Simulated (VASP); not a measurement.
Write the native input for VASP 6.6.1 that does the following.

- Task: single point
- Functional: r2SCAN
- Potentials or basis: VASP PAW PBE potentials, release 64 (Ru_pv, Co, C)
- Cutoff: 660 eV
- k mesh: 9 × 9 × 9
- Occupations: fermi-dirac, width 0.0516 eV
- Spin: no spin polarisation
- Dipole correction: no
- Further INCAR settings: ALGO = Normal; EDIFF = 1e-06; NBANDS = 30

Crystal: Co3RuC.

```
CELL_PARAMETERS angstrom
3.68521 0.00000 0.00000
0.00000 3.68521 0.00000
0.00000 0.00000 3.68521
ATOMIC_POSITIONS crystal
Ru 0.00000 0.00000 0.00000
Co 0.00000 0.50000 0.50000
Co 0.50000 0.00000 0.50000
Co 0.50000 0.50000 0.00000
C 0.50000 0.50000 0.50000
```

These files were run (other wordings do the same):

POSCAR

```
Co3RuC
1.0
    3.6852140000      0.0000000000      0.0000000000
    0.0000000000      3.6852140000      0.0000000000
    0.0000000000      0.0000000000      3.6852140000
Ru Co C
1 3 1
Direct
    0.0000000000      0.0000000000      0.0000000000
    0.0000000000      0.5000000000      0.5000000000
    0.5000000000      0.0000000000      0.5000000000
    0.5000000000      0.5000000000      0.0000000000
    0.5000000000      0.5000000000      0.5000000000
```

INCAR.step1

```
SYSTEM = Co3RuC
PREC = Accurate
ENCUT = 660
ISMEAR = -1
SIGMA = 0.0516
LREAL = .False.
LASPH = .True.
NELM = 120
NBANDS = 30
GGA = PE
ALGO = Normal
EDIFF = 1E-5
LWAVE = .True.
LCHARG = .False.
GGA_COMPAT = .False.
```

INCAR.step2

```
SYSTEM = Co3RuC
PREC = Accurate
ENCUT = 660
EDIFF = 1E-6
ISMEAR = -1
SIGMA = 0.0516
LREAL = .False.
LASPH = .True.
NELM = 120
ALGO = Normal
ISIF = 2
LWAVE = .False.
LCHARG = .False.
METAGGA = R2SCAN
LMIXTAU = .True.
NBANDS = 30
ISTART = 1
GGA_COMPAT = .False.
```

KPOINTS

```
regular mesh
0
Gamma
  9 9 9
  0 0 0
```

Potentials or basis: VASP PAW PBE potentials, release 64 (Ru_pv, Co, C).

Run with:

```bash
$ cat potpaw_PBE.64/Ru_pv/POTCAR potpaw_PBE.64/Co/POTCAR potpaw_PBE.64/C/POTCAR > POTCAR
$ cp INCAR.step1 INCAR
$ mpirun -np 1 vasp_std > vasp.out
$ cp INCAR.step2 INCAR
$ mpirun -np 1 vasp_std > vasp.out
```

Results of the run:

| Property | Result |
| --- | --- |
| Pressure | 7.4 GPa |
| Band gap on the k mesh | zero (an odd number of electrons rules out a gap without spin polarisation) |

Caveat: the cell stands under pressure; the PAW data sets were made with another functional, which shifts forces and pressure a little; the run has no spin polarisation.

Wall time 3.2 min on 1 thread of Intel Xeon 8481C, with other jobs on the host, peak memory 0.23 GiB.
